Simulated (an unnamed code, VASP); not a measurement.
## B3N2 in VASP and in the unnamed code

Contents of INCAR:

```
PREC     = Accurate       # precision mode
ENCUT    = 1330           # plane-wave cutoff, eV
EDIFF    = 1E-7           # SCF threshold, eV
ISMEAR   = 0              # smearing method
SIGMA    = 0.1            # smearing width, eV
LREAL    = False          # projectors in reciprocal space
LASPH    = True           # aspherical terms in the spheres
NELM     = 120            # most SCF steps
ALGO     = Normal         # electronic algorithm
ISIF     = 3              # what is computed and relaxed
LWAVE    = False          # write WAVECAR
LCHARG   = False          # write CHGCAR
GGA      = PE             # functional
IBRION   = 2              # ionic algorithm
NSW      = 100            # ionic steps
EDIFFG   = -0.01          # ionic threshold
GGA_COMPAT= False        
NELMIN   = 4
```

The input KPOINTS:

```
regular mesh
0
Gamma
  12 12 6
```

POSCAR

```
B3N2
1.0
    3.3332242036      0.0000000000      0.0000000000
   -1.6666121018      2.8866568369      0.0000000000
    0.0000000000      0.0000000000      8.4460012247
B N
3 2
Direct
    0.5000000000      0.0000000000      0.0000000000
    0.0000000000      0.5000000000      0.0000000000
    0.5000000000      0.5000000000      0.0000000000
    0.0000000000      0.0000000000      0.4347696563
    0.0000000000      0.0000000000      0.5652303437
```

Input for the unnamed code:

```yaml
crystal:
  lattice:
    - [3.3332242036, 0.0, 0.0]
    - [-1.6666121018, 2.8866568369, 0.0]
    - [0.0, 0.0, 8.4460012247]
  atoms:
    - { symbol: B, position: [0.5, 0.0, 0.0] }
    - { symbol: B, position: [0.0, 0.5, 0.0] }
    - { symbol: B, position: [0.5, 0.5, 0.0] }
    - { symbol: "N", position: [0.0, 0.0, 0.4347696563] }
    - { symbol: "N", position: [0.0, 0.0, 0.5652303437] }
basis:
  ecutwfc: 420
kpoints:
  mp_grid: { grid: [12, 12, 6] }
hamiltonian:
  xc: pbe
scf:
  occupations: { method: gaussian, width: 0.1 }
output:
  forces: true
  stress: true
  eigenvalues: true
  write_density: true
  write_potential: true
  elf: true
  volumetric_format: npy
relax:
  adjacent_minimum: "off"
  f_tol: 0.01
  max_steps: 80
  cell: { stress_tol: 0.05 }
```

Alike in both runs: task relaxation of cell and atoms; functional PBE; k mesh 12 × 12 × 6; occupations gaussian, width 0.1 eV; no spin polarisation.

```csv
,VASP,unnamed code
version,VASP 6.6.1,unnamed code
potentials or method,"VASP PAW PBE potentials, release 64 (B_h, N_h)","scalar-relativistic, plane waves, PAW"
plane-wave cutoff (eV),1330,420
valence electrons in the cell,19,19
```

The unnamed code gave:

- gap on the k mesh at the Fermi level, each at its own relaxed structure (eV): none
- relaxed volume (Å³/atom): 17.74
- relaxed length of the cell vector where the two differ most in proportion (Å): 9.202

**Question.** What did VASP give for the same quantities?

**Answer.** gap on the k mesh at the Fermi level, each at its own relaxed structure (eV): none; relaxed volume (Å³/atom): 16.95; relaxed length of the cell vector where the two differ most in proportion (Å): 8.801.

A gap of «none» marks a metal or a gap that the smearing closes.

How long it took:

- unnamed code: 263 s of wall time on 1 thread of an Intel Xeon at 2.5 GHz (Skylake/Cascade Lake), started by `dft run input.yaml --threads 1 --pin off --max-ram 2560MiB --backend cpu --events-out ev --progress --plain --runs-dir out`.

Each time is that of a single run on a host shared with other jobs, which can slow it. The unnamed code's time covers its whole relaxation, of 20 steps. The unnamed code was a development build. These times show the scale of the cost.
